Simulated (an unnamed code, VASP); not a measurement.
## Two plane-wave programs on PbSe

```xyz
2
Lattice="0.0000 3.1095 3.1095 3.1095 0.0000 3.1095 3.1095 3.1095 0.0000" Properties=species:S:1:pos:R:3 pbc="T T T"
Pb    3.1095    3.1095    3.1095
Se    0.0000    0.0000    0.0000
```

Alike in both runs: task single point; functional r2SCAN; k mesh 10 × 10 × 10; occupations gaussian, width 0.05 eV; no spin polarisation.

|  | VASP | unnamed code |
| --- | --- | --- |
| version | VASP 6.6.1 | unnamed code |
| potentials or method | VASP PAW PBE potentials, release 64 (Pb_d, Se) | scalar-relativistic, plane waves, PAW |
| plane-wave cutoff (eV) | 520 | 500 |
| valence electrons in the cell | 20 | 30 |

```csv
,VASP,unnamed code,unnamed code less VASP
gap on the k mesh at the Fermi level (eV),0.73,0.73,-0.006
least direct gap on the mesh (eV),0.73,0.73,-0.006
pressure (GPa),-1.0,-1.0,0.00
```

VASP's potentials were made for PBE, not for r2SCAN. The functional is the same, so the differences come from potentials, cutoffs and numerics. VASP's potentials hold 20 valence electrons a cell and the unnamed code's 30, so a difference there can come from the potentials and not from the codes.

Spin-orbit coupling is off throughout.

Time and hardware:

|  | VASP | unnamed code |
| --- | --- | --- |
| wall time | not given | 5.1 s |
| run on | 1 core | 2 threads |
| processor | Intel Xeon 6975P-C (Granite Rapids) | Arm Neoverse V1 |
| launch command | `mpirun -np 1 vasp_std > vasp.out` | `dft run input.yaml --threads 2 --pin off --max-ram 2662MiB --backend cpu --events-out ev --progress --plain --runs-dir out` |

Each time is that of a single run on a host shared with other jobs, which can slow it. A time includes anything else that the run computed. The unnamed code was a development build.
